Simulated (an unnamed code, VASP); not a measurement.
## Two plane-wave programs on Cu

File INCAR:

```
  PREC = Accurate
  ENCUT = 520
  EDIFF = 1E-7
  ISMEAR = 0
  SIGMA = 0.15
  LREAL = False
  LASPH = True
  NELM = 80
  ALGO = Fast
  ISIF = 2
  LWAVE = False
  LCHARG = True
  GGA = PE
  LELF = True
  LVHAR = True
  NBANDS = 18
```

Contents of KPOINTS:

```
regular mesh
0
Gamma
  20 20 20
```

Contents of POSCAR:

```
Cu
1.0
    1.2133615715     -3.9486187233      0.0000000000
    1.2133615715      3.9486187233      0.0000000000
    0.0000000000      0.0000000000      2.4628988195
Cu
2
Direct
    0.1340351705      0.8659648295      0.2500000000
    0.8659648295      0.1340351705      0.7500000000
```

Input for the unnamed code:

```yaml
crystal:
  lattice:
    - [1.2133615715, -3.9486187233, 0.0]
    - [1.2133615715, 3.9486187233, 0.0]
    - [0.0, 0.0, 2.4628988195]
  atoms:
    - { symbol: Cu, position: [0.1340351705, 0.8659648295, 0.25] }
    - { symbol: Cu, position: [0.8659648295, 0.1340351705, 0.75] }
basis:
  ecutwfc: 520.0
kpoints:
  mp_grid: { grid: [20, 20, 20] }
hamiltonian:
  xc: pbe
  pseudopotentials: { kind: paw, paw: { folder: soft_1 } }
scf:
  occupations: { method: gaussian, width: 0.15 }
output:
  forces: true
  stress: true
  eigenvalues: true
```

Change from the starting cell: volume 11.800 Å^3 an atom, stretch along a over the lengths across it, relative to the relaxed cell 1.0000.

Alike in both runs: task single point; functional PBE; k mesh 20 × 20 × 20; occupations gaussian, width 0.15 eV; no spin polarisation.

|  | VASP | unnamed code |
| --- | --- | --- |
| version | VASP 6.6.1 | unnamed code |
| potentials or method | VASP PAW PBE potentials, release 64 (Cu) | scalar-relativistic, plane waves, PAW |
| plane-wave cutoff (eV) | 520 | 520 |
| valence electrons in the cell | 22 | 38 |

The unnamed code gave:

* gap on the k mesh at the Fermi level (eV): none
* pressure (GPa): 9.3
* traceless stress, the component that is largest in VASP (GPa): -0.56
* rms of the force components (eV/Å): 0.047

Question: Estimate VASP's values.

Answer: gap on the k mesh at the Fermi level (eV): none; pressure (GPa): 9.9; traceless stress, the component that is largest in VASP (GPa): -0.68; rms of the force components (eV/Å): 0.050.

Atom by atom the forces differ by 0.003 eV/Å (rms over components). A gap of «none» marks a metal or a gap that the smearing closes. The functional is the same, so the differences come from potentials, cutoffs and numerics. VASP's potentials hold 22 valence electrons a cell and the unnamed code's 38, so a difference there can come from the potentials and not from the codes.

Cost of the runs:

|  | unnamed code | VASP |
| --- | --- | --- |
| wall time | 25 s | not given |
| run on | 2 threads | 1 core |
| processor | Arm Neoverse V1 | Intel Xeon 8259CL |
| launch command | `dft run input.yaml --threads 2 --pin off --max-ram 4096MiB --backend cpu --events-out ev --progress --plain --runs-dir out` | `mpirun -np 1 vasp_std > vasp.out` |

Each time is that of a single run on a shared host, so it is rough. A run may also have computed things that aren't shown. The unnamed code was a development build. These times show the scale of the cost.
